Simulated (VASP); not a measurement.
# Si16B (a cell with a defect) in VASP: further runs, part 2 of 2

VASP 6.6.1.

## Step 3: Single point, PBE, collinear spin, zero start

INCAR reads:

```
SYSTEM = Si16B
  PREC = Accurate
  ENCUT = 520
  EDIFF = 1E-6
  ISMEAR = -1
  SIGMA = 0.05
  LREAL = Auto
  LASPH = .TRUE.
  NELM = 150
  ALGO = Normal
  ISIF = 2
  LWAVE = .FALSE.
  LCHARG = .FALSE.
  ISPIN = 2
  MAGMOM = 0 0 0 0 0 0 0 0 0 0 0 0 0 0 0 0 0
  LORBIT = 11
  GGA = PE
  NBANDS = 52
```

KPOINTS reads:

```
regular mesh
0
G
  2 2 2
  0 0 0
```

POSCAR reads:

```
Si16B
1.0
    0.0000000000      5.4300000000      5.4300000000
    5.4300000000      0.0000000000      5.4300000000
    5.4300000000      5.4300000000      0.0000000000
Si B
16 1
Direct
    0.0001933702      0.0004143646     -0.0038029466
    0.1188213628      0.1190791897      0.1308103131
   -0.0064917127     -0.0062891344      0.5051657459
    0.1203867403      0.1202578269      0.6257458564
    0.0009300184      0.4938950276      0.0006721915
    0.1230939227      0.6123941068      0.1341620626
   -0.0019244936      0.4937661142      0.5079465930
    0.1252486188      0.6196869245      0.6279926335
    0.4933793738      0.0014640884      0.0005248619
    0.6124769797      0.1224769797      0.1343001842
    0.4938213628     -0.0019797422      0.5078360958
    0.6194751381      0.1254051565      0.6279281768
    0.5067771639      0.5062246777     -0.0008287293
    0.6289226519      0.6296040516      0.1331767956
    0.4986924494      0.4988029466      0.5052117864
    0.6258103131      0.6258471455      0.6234346225
    0.8012983425      0.8005616943      0.1784254144
```

Potentials or basis: VASP PAW PBE potentials, release 64 (Si, B).

The run is started by

```bash
$ cat potpaw_PBE.64/Si/POTCAR potpaw_PBE.64/B/POTCAR > POTCAR
$ mpirun -np 1 vasp_std > vasp.out
```

Run time: 6 min. Hardware: 1 thread of Intel Xeon Platinum 8488C (Sapphire Rapids), shared host; peak memory 0.7 GiB.

It converged, with:

```
Free energy                                           : -88.6955 eV
Pressure                                              : 3.2 GPa
Largest force                                         : 0.058 eV/Å
Net moment                                            : 0.00 μB per cell
Valence electrons inside the program's atomic spheres : Si 1.68, 1.70, 1.69 (each value once); B 1.67
```

Forces in eV/Å, atoms in the order of the input:
```
Si  -0.005  0.002 -0.007
Si   0.034  0.018  0.043
Si   0.000  0.003 -0.014
Si  -0.008 -0.016  0.029
Si  -0.005  0.003 -0.014
Si  -0.003  0.009  0.000
Si  -0.011 -0.005  0.003
Si   0.002  0.008 -0.004
Si  -0.003 -0.007 -0.016
Si   0.011 -0.006  0.012
Si   0.003 -0.005  0.000
Si   0.005  0.000  0.000
Si  -0.004 -0.008 -0.013
Si  -0.014  0.000 -0.007
Si  -0.004 -0.010 -0.021
Si  -0.012 -0.003 -0.002
B    0.015  0.019  0.011
```

Stress tensor (GPa, compression positive):
```
 2.88  0.76 -0.17
 0.76  2.89 -0.15
-0.17 -0.15  3.88
```

Levels at points of the mesh, in eV from the Fermi level:
Spin up:
| k point | band 31 | band 32 | band 33 | band 34 | band 35 | band 36 |
| --- | --- | --- | --- | --- | --- | --- |
| (0.00, 0.00, 0.00) | -0.85 | -0.55 | -0.50 | -0.27 | 0.16 | 0.16 |
| (0.50, 0.00, 0.00) | -1.23 | -1.19 | -0.98 | -0.20 | 0.42 | 1.03 |
| (0.00, 0.50, 0.00) | -1.22 | -1.20 | -0.98 | -0.20 | 0.41 | 1.03 |
| (0.00, 0.00, 0.50) | -1.23 | -1.21 | -1.18 | 0.24 | 0.69 | 1.04 |
| (0.50, 0.50, 0.50) | -1.24 | -1.17 | -1.12 | 0.09 | 0.44 | 1.02 |
| (0.50, 0.50, 0.00) | -1.78 | -1.75 | -0.58 | 0.33 | 0.84 | 1.19 |
| (0.00, 0.50, 0.50) | -1.75 | -1.73 | -0.61 | 0.02 | 0.68 | 1.26 |
| (0.50, 0.00, 0.50) | -1.75 | -1.73 | -0.61 | 0.02 | 0.68 | 1.26 |
Spin down:
```
           k point  band 30  band 31  band 32  band 33  band 34  band 35  band 36  band 37
(0.00, 0.00, 0.00)    -1.57    -0.85    -0.55    -0.50    -0.27     0.16     0.16     0.27
(0.50, 0.00, 0.00)    -1.33    -1.23    -1.19    -0.98    -0.20     0.42     1.03     1.10
(0.00, 0.50, 0.00)    -1.33    -1.22    -1.20    -0.98    -0.20     0.41     1.03     1.10
(0.00, 0.00, 0.50)    -1.44    -1.23    -1.21    -1.18     0.24     0.69     1.04     1.09
(0.50, 0.50, 0.50)    -1.32    -1.24    -1.17    -1.12     0.09     0.44     1.02     1.10
(0.50, 0.50, 0.00)    -1.88    -1.78    -1.75    -0.58     0.33     0.84     1.19     1.25
(0.00, 0.50, 0.50)    -1.86    -1.75    -1.73    -0.61     0.02     0.68     1.26     1.39
(0.50, 0.00, 0.50)    -1.86    -1.75    -1.73    -0.61     0.02     0.68     1.26     1.39
```

Caveat: the k points lie up to 0.50 Å⁻¹ apart; no moment was typed at the start, so none could form.

## Step 4: Single point, PBE, collinear spin

INCAR reads:

```
SYSTEM = Si16B
PREC = Accurate
ENCUT = 520
EDIFF = 1E-6
ISMEAR = -1
SIGMA = 0.05
LREAL = Auto
LASPH = .TRUE.
NELM = 150
ALGO = Normal
ISIF = 2
LWAVE = .FALSE.
LCHARG = .FALSE.
ISPIN = 2
MAGMOM = 0 0 0 0 0 0 0 0 0 0 0 0 0 0 0 0 1
LORBIT = 11
GGA = PE
NBANDS = 52
```

KPOINTS reads:

```
Automatic mesh
0
G
  2 2 2
  0 0 0
```

POSCAR reads:

```
Si16B
1.0
    0.0000000000      5.4300000000      5.4300000000
    5.4300000000      0.0000000000      5.4300000000
    5.4300000000      5.4300000000      0.0000000000
Si B
16 1
Direct
   -0.0027956588     -0.0027194013     -0.0017434368
    0.1183208690      0.1193042231      0.1295657848
   -0.0057204248     -0.0049111647      0.5042992730
    0.1207220566      0.1209710717      0.6262196984
    0.0032922964      0.4934910916     -0.0011974009
    0.1238039171      0.6126784906      0.1340668837
   -0.0021328153      0.4943842464      0.5077539650
    0.1255726090      0.6207983106      0.6266801081
    0.4922662018      0.0037965935     -0.0013822498
    0.6133757985      0.1219523722      0.1341151515
    0.4941440258     -0.0021683873      0.5076565950
    0.6199764041      0.1260532445      0.6265745272
    0.5073221664      0.5056086243      0.0018722968
    0.6309577141      0.6316531125      0.1342485780
    0.4983480998      0.4987831231      0.5061716153
    0.6251309571      0.6251209297      0.6257422308
    0.7934721831      0.7908277193      0.1775567800
```

The run is started by

```bash
$ cat potpaw_PBE.64/Si/POTCAR potpaw_PBE.64/B/POTCAR > POTCAR
$ mpirun -np 1 vasp_std > vasp.out
```

It took 5.6 min on 1 thread of Intel Xeon Platinum 8488C (Sapphire Rapids), shared host; peak memory 0.7 GiB.

Results (log left out):

```yaml
Free_energy: -88.6926 eV
Pressure: 3.1 GPa
Largest_force: 0.036 eV/Å
Net_moment: 0.00 μB per cell
Valence_electrons_inside_the_program's_atomic_spheres: Si 1.67, 1.70, 1.69, 1.68 (each value once); B 1.65
```

Forces on the atoms (eV/Å):
```
Si  -0.012  0.004 -0.020
Si   0.004 -0.001  0.006
Si  -0.003 -0.002 -0.005
Si   0.000  0.002  0.000
Si   0.001 -0.006 -0.018
Si   0.029 -0.015  0.015
Si   0.000 -0.004 -0.004
Si   0.005 -0.001 -0.001
Si  -0.003  0.004 -0.009
Si  -0.009  0.017  0.006
Si  -0.002 -0.001 -0.004
Si  -0.002  0.006  0.001
Si  -0.011 -0.007 -0.004
Si  -0.004 -0.002  0.005
Si   0.001  0.000  0.004
Si  -0.003 -0.001  0.008
B    0.008  0.005  0.021
```

Stress tensor (GPa, compression positive):
```
 2.98  0.47 -0.35
 0.47  2.99 -0.31
-0.35 -0.31  3.34
```

Levels at points of the mesh, in eV from the Fermi level:
Spin up:
```
           k point  band 30  band 31  band 32  band 33  band 34  band 35  band 36  band 37
(0.00, 0.00, 0.00)    -1.56    -0.86    -0.52    -0.45    -0.25     0.18     0.21     0.29
(0.50, 0.00, 0.00)    -1.32    -1.26    -1.17    -0.97    -0.23     0.44     1.04     1.10
(0.00, 0.50, 0.00)    -1.32    -1.26    -1.18    -0.97    -0.22     0.44     1.05     1.09
(0.00, 0.00, 0.50)    -1.39    -1.22    -1.19    -1.14     0.21     0.77     1.09     1.09
(0.50, 0.50, 0.50)    -1.28    -1.25    -1.17    -1.12    -0.04     0.40     1.07     1.11
(0.50, 0.50, 0.00)    -1.87    -1.77    -1.75    -0.62     0.26     0.77     1.19     1.23
(0.00, 0.50, 0.50)    -1.86    -1.75    -1.73    -0.63     0.09     0.66     1.24     1.36
(0.50, 0.00, 0.50)    -1.85    -1.75    -1.73    -0.63     0.09     0.66     1.24     1.36
```
Spin down:
| k point | band 29 | band 30 | band 31 | band 32 | band 33 | band 34 | band 35 | band 36 | band 37 | band 38 |
| --- | --- | --- | --- | --- | --- | --- | --- | --- | --- | --- |
| (0.00, 0.00, 0.00) | -1.60 | -1.56 | -0.86 | -0.52 | -0.45 | -0.25 | 0.18 | 0.21 | 0.29 | 0.38 |
| (0.50, 0.00, 0.00) | -1.47 | -1.32 | -1.26 | -1.17 | -0.97 | -0.23 | 0.44 | 1.04 | 1.10 | 1.17 |
| (0.00, 0.50, 0.00) | -1.47 | -1.32 | -1.26 | -1.18 | -0.97 | -0.22 | 0.44 | 1.05 | 1.09 | 1.16 |
| (0.00, 0.00, 0.50) | -1.57 | -1.39 | -1.22 | -1.19 | -1.14 | 0.21 | 0.77 | 1.09 | 1.09 | 1.12 |
| (0.50, 0.50, 0.50) | -1.49 | -1.28 | -1.25 | -1.17 | -1.12 | -0.04 | 0.40 | 1.07 | 1.11 | 1.12 |
| (0.50, 0.50, 0.00) | -1.93 | -1.87 | -1.77 | -1.75 | -0.62 | 0.26 | 0.77 | 1.19 | 1.23 | 1.35 |
| (0.00, 0.50, 0.50) | -2.01 | -1.86 | -1.75 | -1.73 | -0.63 | 0.09 | 0.66 | 1.24 | 1.36 | 1.52 |
| (0.50, 0.00, 0.50) | -2.01 | -1.85 | -1.75 | -1.73 | -0.63 | 0.09 | 0.66 | 1.24 | 1.36 | 1.52 |

Caveat: the k points lie up to 0.50 Å⁻¹ apart.

## Step 5: Overview

| spin | cell | gap on the mesh (eV) | pressure (GPa) | moment (μB) | largest force (eV/Å) |
| --- | --- | --- | --- | --- | --- |
| collinear, zero start | as given, atomic positions A | none | 3.1 | 0.00 | 0.03 |
| collinear, zero start | as given, atomic positions B | none | 3.2 | 0.00 | 0.06 |
| collinear | as given, atomic positions C | none | 3.1 | 0.00 | 0.04 |

Alike in all rows: task single point; level PBE; potentials or basis VASP PAW PBE potentials, release 64 (Si, B); k mesh 2 × 2 × 2; cutoff (eV) 520; smearing fermi-dirac 0.05 eV.

Caveats: all runs use coarse meshes; no moment was typed at the start, so none could form (at least some runs).

Absolute energies hang on the potentials; compare differences alone.
